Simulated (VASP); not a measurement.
Set up this calculation in VASP 6.6.1, as the native input.

* Task: single point
* Functional: PBE
* Potentials or basis: VASP PAW PBE potentials, release 64 (Tl_d, As)
* Cutoff: 400 eV
* k mesh: 8 × 8 × 1
* Occupations: fermi-dirac, width 0.05 eV
* Spin: no spin polarisation
* Dipole correction: yes
* Further INCAR settings: ALGO = Normal; EDIFF = 1e-06; NBANDS = 16; NELMDL = -8

The structure of TlAs lies in POSCAR:

```
TlAs
1.0
    3.9915687049      0.0000000000      0.0000000000
    0.0000000000      3.9915687049      0.0000000000
    0.0000000000      0.0000000000     23.8000000000
Tl As
1 1
Direct
    0.0000000000      0.0000000000      0.4621848740
    0.5000000000      0.5000000000      0.4621848740
```

These files were run (other wordings do the same):

INCAR

```
SYSTEM = TlAs
ALGO = Normal
DIPOL = 0.5 0.5 0.462
EDIFF = 1E-6
ENCUT = 400
GGA = PE
GGA_COMPAT = .False.
IDIPOL = 3
ISIF = 2
ISMEAR = -1
LASPH = .True.
LCHARG = .False.
LDIPOL = .True.
LREAL = .False.
LWAVE = .False.
NBANDS = 16
NELM = 120
NELMDL = -8
PREC = Accurate
SIGMA = 0.05
```

KPOINTS

```
k-points
0
Gamma
  8 8 1
  0 0 0
```

Potentials or basis: VASP PAW PBE potentials, release 64 (Tl_d, As).

Launch:

```bash
$ cat potpaw_PBE.64/Tl_d/POTCAR potpaw_PBE.64/As/POTCAR > POTCAR
$ mpirun -np 1 vasp_std > vasp.out
```

It gave:

| Item | Value |
| --- | --- |
| Band gap on the k mesh | zero (bands 9 and 10 overlap by 2.08 eV) |

Caveat: spin-orbit coupling is left out, which moves the levels of the heavy elements.

It took 76 s on 1 thread of Intel Xeon 8481C, on a shared host, peak memory 0.37 GiB.
